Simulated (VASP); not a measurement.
# I (P1) in VASP: a series of runs

I is run at these levels: LDA; tasks: single point.

Program: VASP 6.6.1. These are calculated values, not measurements. Logs are shortened: lines on timing, memory, paths and dates and some standing lists are left out, and cuts for length are marked.

**1. The cell of the first run**

The typed cell holds 8 atoms: a = 9.268 Å, b = 9.091 Å, c = 6.541 Å, α = 70.58°, β = 67.69°, γ = 41.73°.

**2. Single point, LDA**

INCAR reads:

```
  PREC = Accurate
  ENCUT = 400
  EDIFF = 1E-6
  ISMEAR = 1
  SIGMA = 0.05
  LREAL = False
  LASPH = True
  NELM = 120
  ALGO = Normal
  ISIF = 2
  LWAVE = False
  LCHARG = False
  NBANDS = 38
  GGA_COMPAT = False
```

KPOINTS reads:

```
Automatic mesh
0
Gamma
  1 1 1
```

POSCAR reads:

```
I
1.0
    0.0000000000      4.7976740000      7.9295470000
    4.4460920000      0.0000000000      7.9295470000
    4.4460920000      4.7976740000      0.0000000000
I
8
Direct
    0.0039114827     -0.0029381611     -0.0034539694
   -0.0017035230      0.0036086759      0.4961870998
    0.0036066331      0.4985943123     -0.0018580774
   -0.0005175469      0.5017510978      0.5015574258
    0.5041074376     -0.0069950553      0.0031321122
    0.5006209226     -0.0014289763      0.5015036486
    0.4985700565      0.5006973670      0.0004663516
    0.4961836217      0.5031762408      0.5018447979
```

Potentials or basis: VASP PAW LDA potentials, release 64 (I).

Run with:

```bash
$ cat potpaw_LDA.64/I/POTCAR > POTCAR
$ mpirun -np 1 vasp_gam > vasp.out
```

OUTCAR:

```text
PREC = Accurate
   ENCUT = 400
   EDIFF = 1E-6
   ISMEAR = 1
   LREAL = False
   LASPH = True
   NELM = 120
   ISIF = 2

 ion  position               nearest neighbor table
   1  0.004  0.997  0.997-   7 3.24   2 3.27   2 3.27   7 3.30
   2  0.998  0.004  0.496-   8 3.27   1 3.27   1 3.27   8 3.27
   3  0.004  0.499  0.998-   5 3.25   4 3.25   4 3.29   5 3.29
   4  0.999  0.502  0.502-   3 3.25   6 3.26   6 3.28   3 3.29
   5  0.504  0.993  0.003-   3 3.25   6 3.26   6 3.28   3 3.29
   6  0.501  0.999  0.502-   4 3.26   5 3.26   5 3.28   4 3.28
   7  0.499  0.501  0.000-   1 3.24   8 3.26   8 3.28   1 3.30
   8  0.496  0.503  0.502-   7 3.26   2 3.27   2 3.27   7 3.28

  LATTYP: Found a face centered orthorhombic cell.
 ALAT       =     8.8921840000
 B/A-ratio  =     1.0790766363
 C/A-ratio  =     1.7834869364

  Lattice vectors:

 A1 = (   0.0000000000,   4.7976740000,   7.9295470000)
 A2 = (   4.4460920000,   0.0000000000,   7.9295470000)
 A3 = (   4.4460920000,   4.7976740000,   0.0000000000)

Analysis of symmetry for initial positions (statically):
=====================================================================
 Subroutine PRICEL returns:
 Original cell was already a primitive cell.

 Routine SETGRP: Setting up the symmetry group for a
 face centered orthorhombic supercell.

 Subroutine GETGRP returns: Found  1 space group operations
 (whereof  1 operations were pure point group operations)
 out of a pool of  8 trial point group operations.

The static configuration has the point symmetry C_1 .

Analysis of symmetry for dynamics (positions and initial velocities):
=====================================================================
 Subroutine PRICEL returns:
 Original cell was already a primitive cell.

 Routine SETGRP: Setting up the symmetry group for a
 face centered orthorhombic supercell.

 Subroutine GETGRP returns: Found  1 space group operations
 (whereof  1 operations were pure point group operations)
 out of a pool of  8 trial point group operations.

The dynamic configuration has the point symmetry C_1 .

 Subroutine INISYM returns: Found  1 space group operations
 (whereof  1 operations are pure point group operations),
 and found     1 'primitive' translations

----------------------------------------------------------------------------------------

                                     Primitive cell

  volume of cell :     338.2887

  direct lattice vectors                    reciprocal lattice vectors
     0.000000000  4.797674000  7.929547000    -0.112458312  0.104217169  0.063055304
     4.446092000  0.000000000  7.929547000     0.112458312 -0.104217169  0.063055304
     4.446092000  4.797674000  0.000000000     0.112458312  0.104217169 -0.063055304

  length of vectors
     9.267976664  9.090954279  6.541055716     0.165783176  0.165783176  0.165783176

  position of ions in fractional coordinates (direct lattice)
     0.003911483  0.997061839  0.996546031
     0.998296477  0.003608676  0.496187100
     0.003606633  0.498594312  0.998141923
     0.999482453  0.501751098  0.501557426
     0.504107438  0.993004945  0.003132112
     0.500620923  0.998571024  0.501503649
     0.498570057  0.500697367  0.000466352
     0.496183622  0.503176241  0.501844798

  ion indices of the primitive-cell ions
   primitive index   ion index
                 1           1
                 2           2
                 3           3
                 4           4
                 5           5
                 6           6
                 7           7
                 8           8

----------------------------------------------------------------------------------------

 KPOINTS: Automatic mesh

Automatic generation of k-mesh.
 Grid dimensions read from file:
 generate k-points for:    1    1    1

 Generating k-lattice:

  Cartesian coordinates                     Fractional coordinates (reciprocal lattice)
    -0.112458312  0.104217169  0.063055304     1.000000000  0.000000000  0.000000000
     0.112458312 -0.104217169  0.063055304     0.000000000  1.000000000  0.000000000
     0.112458312  0.104217169 -0.063055304    -0.000000000 -0.000000000  1.000000000

  Length of vectors
     0.165783176  0.165783176  0.165783176

  Shift w.r.t. Gamma in fractional coordinates (k-lattice)
     0.000000000  0.000000000  0.000000000

 Subroutine IBZKPT returns following result:
 ===========================================

 Found      1 irreducible k-points:

 Following reciprocal coordinates:
            Coordinates               Weight
  0.000000  0.000000  0.000000      1.000000
   k-points           NKPTS =      1   k-points in BZ     NKDIM =      1   number of bands    NBANDS=     38
   number of dos      NEDOS =    301   number of ions     NIONS =      8
   total plane-waves  NPLWV = 172800
   dimension x,y,z NGX =    60 NGY =   60 NGZ =   48
   dimension x,y,z NGXF=   120 NGYF=  120 NGZF=   96
   ions per type =               8
   NGX,Y,Z   is equivalent  to a cutoff of  10.76, 10.97, 12.20 a.u.
   NGXF,Y,Z  is equivalent  to a cutoff of  21.53, 21.94, 24.40 a.u.
 SYSTEM =  unknown system
   PREC   = accura    normal or accurate (medium, high low for compatibility)
   ISTART =      0    job   : 0-new  1-cont  2-samecut
   ICHARG =      2    charge: 1-file 2-atom 10-const
   ISPIN  =      1    spin polarized calculation?
   LNONCOLLINEAR =      F non collinear calculations
   LSORBIT =      F    spin-orbit coupling
   LASPH  =      T    aspherical Exc in radial PAW
   ENCUT  =  400.0 eV  29.40 Ry    5.42 a.u.  15.11 14.83 10.67*2*pi/ulx,y,z
   NELM   =    120;   NELMIN=  2; NELMDL= -5     # of ELM steps
   EDIFF  = 0.1E-05   stopping-criterion for ELM
   LREAL  =      F    real-space projection
   EDIFFG = 0.1E-04   stopping-criterion for IOM
   NSW    =      0    number of steps for IOM
   IBRION =     -1    ionic relax: 0-MD 1-quasi-New 2-CG
   NFREE  =      0    steps in history (QN), initial steepest desc. (CG)
   ISIF   =      2    stress and relaxation
   ISYM   =      2    0-nonsym 1-usesym 2-fastsym
   POTIM  = 0.5000    time-step for ionic-motion
   TEBEG  =    0.0;   TEEND  =   0.0 temperature during run
   PSTRESS=    0.0 pullay stress
   NELECT =      56.0000    total number of electrons
   NUPDOWN=      -1.0000    fix difference up-down
   EMIN   =  10.00;   EMAX   =-10.00  energy-range for DOS
   EFERMI =   0.00;   METHOD = LEGACY
   ISMEAR =     1;   SIGMA  =   0.05  broadening in eV -4-tet -1-fermi 0-gaus
   EFERMI_NEDOS =   21; number of points for ismear=-14 and -15
   IALGO  =     38    algorithm
   IMIX   =      4    mixing-type and parameters
     AMIX     =   0.40;   BMIX     =  1.00
     AMIX_MAG =   1.60;   BMIX_MAG =  1.00
  volume/ion in A,a.u.               =      42.29       285.36
  Fermi-wavevector in a.u.,A,eV,Ry     =   0.898894  1.698663 10.993641  0.808010
  Thomas-Fermi vector in A             =   2.021660
   LORBIT       =      0    0 simple, 1 ext, 2 COOP (PROOUT), +10 PAW based schemes
   GGA     = CA    functional components
   LHFCALC =     F    Hartree Fock is set to
   AEXX    =    0.0000 exact exchange contribution
   IVDW    =     0    specifies the selected vdW correction
   LEPSILON=     F    determine dielectric tensor
   LRPA    =     F    only Hartree local field effects (RPA)
 non-spin polarized calculation
 Methfessel and Paxton  Order N= 1 SIGMA  =   0.05
  energy-cutoff  :      400.00
  volume of cell :      338.29
 maximum number of plane-waves:      3079
   NGX = 31   NGY = 29   NGZ = 21

 number of electron      56.0000000 magnetization

 Free energy of the ion-electron system (eV)
  ---------------------------------------------------
  ext. energy  EPLUGINS =         0.00000000
  ---------------------------------------------------
  free energy    TOTEN  =        -9.36911681 eV

  energy without entropy =       -9.37201576  energy(sigma->0) =       -9.37008313

 E-fermi :   4.0393     XC(G=0):  -8.3610

 val. band max:        3.9971751640   @ k =   0.0000   0.0000   0.0000
 cond. band min:       4.5895500864   @ k =   0.0000   0.0000   0.0000
 fundamental gap:      0.5923749225
 Fermi energy:         4.0392692747

 k-point     1 :       0.0000    0.0000    0.0000
  band No.  band energies     occupation
      1     -10.6095      2.00000
      2     -10.3785      2.00000
      3      -9.2583      2.00000
      4      -9.2581      2.00000
      5      -9.2577      2.00000
      6      -9.2568      2.00000
[... 30 lines left out ...]
     37       7.6546      0.00000
     38       7.6559      0.00000

------------------------ aborting loop because EDIFF is reached ----------------------------------------

  FORCE on cell =-STRESS in cart. coord.  units (eV):
  Direction    XX          YY          ZZ          XY          YZ          ZX
  --------------------------------------------------------------------------------------
  -------------------------------------------------------------------------------------
  Total       17.5112907      2.3196133      2.9118459      0.0035866     -0.0008355     -0.0002591
  in kB       82.9356375     10.9859756     13.7908619      0.0169866     -0.0039568     -0.0012271
  external PRESSURE =      35.9041583 kB  Pullay stress =       0.0000000 kB

 VOLUME and BASIS-vectors are now :
 -----------------------------------------------------------------------------
  energy-cutoff  :      400.00
  volume of cell :      338.29
      direct lattice vectors                 reciprocal lattice vectors
     0.000000000  4.797674000  7.929547000    -0.112458312  0.104217169  0.063055304
     4.446092000  0.000000000  7.929547000     0.112458312 -0.104217169  0.063055304
     4.446092000  4.797674000  0.000000000     0.112458312  0.104217169 -0.063055304

 POSITION                                       TOTAL-FORCE (eV/Angst)
 -----------------------------------------------------------------------------------
      8.86376      4.79987      7.93726         0.112493      0.034794      0.023555
      2.22214      7.17004      7.94465         0.031367     -0.037268      0.054721
      6.65463      4.80606      3.98223         0.016949     -0.033081      0.076234
      4.46080      7.20150     11.90410        -0.065216      0.078688      0.054586
      4.42892      2.43357     11.87142         0.098919      0.021692     -0.099791
      6.66947      4.80787     11.88791        -0.053317     -0.044293     -0.035222
      2.22822      2.39421      7.92374         0.000674     -0.074775     -0.040749
      4.46842      4.78821      7.92447        -0.141870      0.054243     -0.033333
 -----------------------------------------------------------------------------------
    total drift:                               -0.000049     -0.000043      0.000037

  FREE ENERGIE OF THE ION-ELECTRON SYSTEM (eV)
  ---------------------------------------------------
  free  energy   TOTEN  =        -9.3691168092 eV

  energy  without entropy=       -9.3720157621  energy(sigma->0) =       -9.37008313
```

It took 12 s on 1 thread of AMD EPYC 7R13 (Zen 3), shared host; peak memory 0.25 GiB.

Results:

```yaml
Free_energy: -9.3691 eV
Pressure: 3.6 GPa
Largest_force: 0.156 eV/Å
```

Forces on the atoms (eV/Å):
```
I    0.112  0.035  0.024
I    0.031 -0.037  0.055
I    0.017 -0.033  0.076
I   -0.065  0.079  0.055
I    0.099  0.022 -0.100
I   -0.053 -0.044 -0.035
I    0.001 -0.075 -0.041
I   -0.142  0.054 -0.033
```

Stress tensor (GPa, compression positive):
```
8.29 0.00 0.00
0.00 1.10 0.00
0.00 0.00 1.38
```

Caveat: the k points lie up to 1.04 Å⁻¹ apart, too coarse for converged energies, forces and pressures; spin-orbit coupling is left out, which moves the levels of the heavy elements.

**3. Single point, LDA**

This run uses another cell than the first one, of 46.35 Å³/atom.

INCAR reads:

```
  PREC = Accurate
  ENCUT = 400
  EDIFF = 1E-6
  ISMEAR = 1
  SIGMA = 0.05
  LREAL = F
  LASPH = T
  NELM = 120
  ALGO = Normal
  ISIF = 2
  LWAVE = F
  LCHARG = F
  GGA = CA
  NBANDS = 38
  GGA_COMPAT = F
```

KPOINTS reads:

```
regular mesh
0
Gamma
  1 1 1
```

POSCAR reads:

```
I
1.0
    0.0000000000      4.9468430000      8.1760920000
    4.5843300000      0.0000000000      8.1760920000
    4.5843300000      4.9468430000      0.0000000000
I
8
Direct
    0.0074387447     -0.0047073665     -0.0057085504
   -0.0034491075      0.0079050260      0.4914015248
    0.0063375416      0.4984454280     -0.0035460643
   -0.0004014440      0.5036707321      0.5045411549
    0.5069130955     -0.0149207108      0.0053378492
    0.5023470267     -0.0050123588      0.5029442267
    0.4951872101      0.5032752582     -0.0004510724
    0.4947301838      0.5038704924      0.5044179598
```

Potentials or basis: VASP PAW LDA potentials, release 64 (I).

Run with:

```bash
$ cat potpaw_LDA.64/I/POTCAR > POTCAR
$ mpirun -np 1 vasp_gam > vasp.out
```

Wall time 14 s (1 thread of AMD EPYC 7R13 (Zen 3), shared host); peak memory 0.28 GiB.

Results (log left out):

* Free energy: -9.8214 eV
* Pressure: 1.0 GPa
* Largest force: 0.247 eV/Å

Forces on the atoms (eV/Å):
```
I    0.144  0.137  0.046
I    0.043 -0.105  0.082
I    0.008 -0.075  0.118
I   -0.116  0.097  0.106
I    0.169  0.049 -0.173
I   -0.066 -0.036 -0.066
I    0.000 -0.197 -0.060
I   -0.181  0.131 -0.053
```

Stress tensor (GPa, compression positive):
```
 3.95  0.01  0.00
 0.01 -1.85  0.00
 0.00  0.00  0.78
```

Levels at points of the mesh, in eV from the Fermi level:
```tsv
k point	band 25	band 26	band 27	band 28	band 29	band 30	band 31	band 32
(0.00, 0.00, 0.00)	-0.47	-0.30	-0.19	-0.04	0.44	0.45	0.45	0.45
```

Caveat: the k points lie up to 1.01 Å⁻¹ apart, too coarse for converged energies, forces and pressures; spin-orbit coupling is left out, which moves the levels of the heavy elements.
